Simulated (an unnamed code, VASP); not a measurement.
**Two plane-wave programs on Ti**

POSCAR

```
Ti
1.0
   -1.6731846416      1.6731846416      1.6731846416
    1.6731846416     -1.6731846416      1.6731846416
    1.6731846416      1.6731846416     -1.6731846416
Ti
1
Direct
    0.0000000000      0.0000000000      0.0000000000
```

The input INCAR.step1:

```
SYSTEM = Ti
ALGO = Normal
EDIFF = 1E-5
ENCUT = 520
GGA = PE
ISIF = 2
ISMEAR = -1
LASPH = .True.
LCHARG = .False.
LREAL = .False.
LWAVE = .True.
NBANDS = 12
NELM = 60
PREC = Accurate
SIGMA = 0.05
```

Contents of INCAR.step2:

```
SYSTEM = Ti
AEXX = 0.25
ALGO = Normal
EDIFF = 1E-7
ENCUT = 520
GGA = PE
ISIF = 2
ISMEAR = -1
ISTART = 1
LASPH = .True.
LCHARG = .False.
LHFCALC = .True.
LREAL = .False.
LWAVE = .False.
NBANDS = 12
NELM = 60
PREC = Accurate
PRECFOCK = Normal
SIGMA = 0.05
```

File KPOINTS:

```
k-points
0
Gamma
  8 8 8
  0 0 0
```

input

```
crystal:
  lattice:
    - [-1.6731846416, 1.6731846416, 1.6731846416]
    - [1.6731846416, -1.6731846416, 1.6731846416]
    - [1.6731846416, 1.6731846416, -1.6731846416]
  atoms:
    - { symbol: Ti, position: [0.0, 0.0, 0.0] }
hamiltonian:
  xc: pbe0
  pseudopotentials: { kind: paw }
kpoints:
  mp_grid: { grid: [8, 8, 8] }
scf:
  occupations: { method: fermi_dirac, width: 0.05 }
output:
  forces: true
  stress: true
  eigenvalues: true
  write_density: true
  write_potential: true
  elf: true
  volumetric_format: npy
```

Alike in both runs: task single point; functional PBE0; k mesh 8 × 8 × 8; occupations fermi-dirac, width 0.05 eV; no spin polarisation.

|  | VASP | unnamed code |
| --- | --- | --- |
| version | VASP 6.6.1 | unnamed code |
| potentials or method | VASP PAW PBE potentials, release 64 (Ti_sv) | unnamed-code PAW |
| plane-wave cutoff (eV) | 520 | 420 |
| valence electrons in the cell | 12 | 12 |

```tsv
	VASP	unnamed code	unnamed code less VASP
gap on the k mesh at the Fermi level (eV)	none	none	-
pressure (GPa)	-10.0	-7.8	+2.13
```

A gap of «none» marks a metal or a gap that the smearing closes.

Run times:

- unnamed code: 52 s of wall time on 1 NVIDIA H100 GPU, with 2 threads of an AMD EPYC 7R13 (Zen 3).

Each time is that of a single run on a host shared with other jobs, which can slow it. A time includes anything else that the run computed. The unnamed code was a development build.
